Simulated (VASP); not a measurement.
**AgB2: relaxation of cell and atoms with PBEsol**

AgB2:

```xyz
3
Lattice="3.0000 0.0000 0.0000 -1.5000 2.5981 0.0000 0.0000 0.0000 3.2400" Properties=species:S:1:pos:R:3 pbc="T T T"
Ag    0.0000    0.0000    0.0000
B     1.5000    0.8660    1.6200
B     0.0000    1.7321    1.6200
```

| Property | Result |
| --- | --- |
| Program | VASP 6.6.1 |
| Task | relaxation of cell and atoms |
| Functional | PBEsol |
| Potentials or basis | VASP PAW PBE potentials, release 64 (Ag, B) |
| Cutoff | 600 eV |
| k mesh | 10 × 10 × 8 |
| Occupations | fermi-dirac, width 0.05 eV |
| Spin | no spin polarisation |
| Target pressure | 30 GPa |
| Dipole correction | no |
| Further INCAR settings | ALGO = Normal; EDIFF = 1e-07; IBRION = 2; EDIFFG = -0.01; NSW = 60; ISIF = 3 |

The relaxed volume is 8.98 Å³/atom and the relaxed cell is a = 2.904 Å, b = 2.904 Å, c = 3.690 Å, α = 90.00°, β = 90.00°, γ = 120.00°. The space group after relaxing (to 0.1 Å) is P6/mmm (No. 191), the energy change on relaxing (the run minimises the enthalpy) is -226.3 meV/atom and the ionic steps are 8. The pressure after relaxing is 30.1 GPa and the band gap on the k mesh is zero (an odd number of electrons rules out a gap without spin polarisation).

Stress tensor (GPa, compression positive):
```
30.10  0.00  0.00
 0.00 30.10  0.00
 0.00  0.00 29.99
```

The path:
```
step  energy change (eV)  largest force (eV/Å)  pressure (GPa)  volume (Å³)
   1              0.0000                0.0000           46.88        25.25
   2             -0.7807                0.0000           11.85        28.58
   3             -0.6143                0.0000           21.01        27.49
   4             -0.6788                0.0000           28.90        26.97
   5             -0.6580                0.0000           31.25        26.83
   6             -0.6612                0.0000           30.99        26.85
   7             -0.6967                0.0000           29.09        27.04
   8             -0.6789                0.0000           30.06        26.94
```

Final structure:
```
Ag B
1.0
     2.90355    0.00000    0.00000
    -1.45177    2.51455    0.00000
     0.00000    0.00000    3.68961
Ag B
1 2
Direct
  0.00000 0.00000 0.00000
  0.66667 0.33333 0.50000
  0.33333 0.66667 0.50000
```

Levels at points of the mesh, in eV from the Fermi level:
```
           k point  band 6  band 7  band 8  band 9  band 10  band 11
(0.00, 0.00, 0.00)   -4.41   -4.36    1.32    1.32     2.80     7.39
(0.50, 0.00, 0.00)   -3.70   -2.70   -2.33    2.40     3.66     4.50
(0.00, 0.00, 0.50)   -4.69   -4.69    0.72    0.72     8.85     9.33
(0.50, 0.00, 0.50)   -3.69   -3.65   -2.13   -0.10     1.40     6.59
```

Run time: 74 s on 1 thread of Intel Xeon 8481C (shared host), peak memory 0.17 GiB.

Caveat: the cell is relaxed towards a set pressure, so the run minimises the enthalpy, not the energy; the PAW data sets were made with another functional, which shifts forces and pressure a little; an odd number of electrons without spin polarisation forces a metal; a magnetic or distorted state may lie lower. Zero-point motion and thermal expansion aren't in these numbers.
